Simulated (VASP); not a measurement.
A run of VASP 6.6.1 is set up as follows.

The input INCAR:

```
SYSTEM = ZrC3
PREC     = Accurate       ! precision mode
ENCUT    = 600            ! plane-wave cutoff, eV
EDIFF    = 1E-6           ! SCF threshold, eV
ISMEAR   = 0              ! smearing method
SIGMA    = 0.1            ! smearing width, eV
LREAL    = .FALSE.        ! projectors in reciprocal space
LASPH    = .TRUE.         ! aspherical terms in the spheres
NELM     = 120            ! most SCF steps
ALGO     = Normal         ! electronic algorithm
ISIF     = 2              ! what is computed and relaxed
LWAVE    = .FALSE.        ! write WAVECAR
LCHARG   = .TRUE.         ! write CHGCAR
GGA      = PE             ! functional
LELF     = .TRUE.         ! ELF
LVHAR    = .TRUE.       
NBANDS   = 20             ! bands
GGA_COMPAT= .FALSE.
```

KPOINTS

```
Automatic mesh
0
G
  14 14 14
  0 0 0
```

File POSCAR:

```
ZrC3
1.0
    0.0000000000      2.7368557596      2.7368557596
    2.7368557596      0.0000000000      2.7368557596
    2.7368557596      2.7368557596      0.0000000000
Zr C
1 3
Direct
    0.0000000000      0.0000000000      0.0000000000
    0.5000000000      0.5000000000      0.5000000000
    0.2500000000      0.2500000000      0.2500000000
    0.7500000000      0.7500000000      0.7500000000
```

Potentials or basis: VASP PAW PBE potentials, release 64 (Zr_sv, C).

Run with:

```bash
$ cat potpaw_PBE.64/Zr_sv/POTCAR potpaw_PBE.64/C/POTCAR > POTCAR
$ mpirun -np 1 vasp_std > vasp.out
```

Question: Estimate the pressure.

Answer: 0.1 GPa.

Question: Predict the band gap on the k mesh.

Answer: Zero (bands 12 and 13 overlap by 2.83 eV).

The PBE single point behind this (4 atoms in its input) took 2 min of wall time on one MPI rank of Intel Xeon 8259CL. The host was shared with other jobs, which can slow a run.
